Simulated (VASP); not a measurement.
Wanted: the native input for a VASP 6.6.1 run.

```yaml
Task: single point
Functional: PBE
Potentials_or_basis: VASP PAW PBE potentials, release 64 (Pb_d, Se)
Cutoff: 520 eV
k_mesh: 8 × 8 × 8
Occupations: fermi-dirac, width 0.02 eV
Spin: no spin polarisation
Dipole_correction: no
Further_INCAR_settings: ALGO = Normal; EDIFF = 1e-06; NBANDS = 17
```

The structure of PbSe lies in POSCAR:

```
PbSe
1.0
    0.0830198070      3.1099479822      3.1099479822
    3.1099479822      0.0830198070      3.1099479822
    3.1099479822      3.1099479822      0.0830198070
Pb Se
1 1
Direct
    0.0000000000      0.0000000000      0.0000000000
    0.5000000000      0.5000000000      0.5000000000
```

This cell differs from its parent crystal: epitaxial 111 strain -2.0%.

One way to write it, as run:

INCAR

```
PREC = Accurate
ENCUT = 520
EDIFF = 1E-6
ISMEAR = -1
SIGMA = 0.02
LREAL = False
LASPH = True
NELM = 60
ALGO = Normal
ISIF = 2
LWAVE = False
LCHARG = True
GGA = PE
LELF = True
LVHAR = True
NBANDS = 17
```

KPOINTS

```
Automatic mesh
0
Gamma
  8 8 8
```

Potentials or basis: VASP PAW PBE potentials, release 64 (Pb_d, Se).

Command:

```bash
$ cat potpaw_PBE.64/Pb_d/POTCAR potpaw_PBE.64/Se/POTCAR > POTCAR
$ mpirun -np 1 vasp_std > vasp.out
```

Results of the run:

- Pressure: 2.0 GPa
- Band gap on the k mesh: 0.06 eV (least direct gap 0.28 eV)

Caveat: the cell differs from its parent crystal (epitaxial 111 strain -2.0%); spin-orbit coupling is left out, which moves the levels of the heavy elements.

It took 50 s on 1 thread of Intel(R) Xeon(R) Platinum 8488C (Sapphire Rapids), with other jobs on the host, peak memory 0.23 GiB.
